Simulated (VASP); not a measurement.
Here is a VASP 6.6.1 calculation.

INCAR

```
PREC = Accurate
ENCUT = 520
EDIFF = 1E-6
ISMEAR = 0
SIGMA = 0.05
LREAL = F
LASPH = T
NELM = 100
ALGO = Normal
ISIF = 2
LWAVE = F
LCHARG = F
GGA = PS
NBANDS = 20
```

KPOINTS

```
Automatic mesh
0
Gamma
  8 8 8
```

Contents of POSCAR:

```
AcI2
1.0
    0.0000000000      4.1409377908      4.1409377908
    4.1409377908      0.0000000000      4.1409377908
    4.1409377908      4.1409377908      0.0000000000
Ac I
1 2
Direct
    0.0000000000      0.0000000000      0.0000000000
    0.2500000000      0.2500000000      0.2500000000
    0.7500000000      0.7500000000      0.7500000000
```

Potentials or basis: VASP PAW PBE potentials, release 64 (Ac, I).

Launch:

```console
$ cat potpaw_PBE.64/Ac/POTCAR potpaw_PBE.64/I/POTCAR > POTCAR
$ mpirun -np 1 vasp_std > vasp.out
```

Task: Estimate the pressure.

Result: -3.6 GPa.

Task: What does it give for the band gap on the k mesh?

Result: Zero (an odd number of electrons rules out a gap without spin polarisation).

Caveat: the cell stands under tension; the PAW data sets were made with another functional, which shifts forces and pressure a little; spin-orbit coupling is left out, which moves the levels of the heavy elements; an odd number of electrons without spin polarisation forces a metal; a magnetic or distorted state may lie lower.

Run time: the PBEsol single point behind this (3 atoms in its input) took 66 s of wall time on one MPI rank of Intel Xeon 6975P-C (Granite Rapids). The host was shared with other jobs.
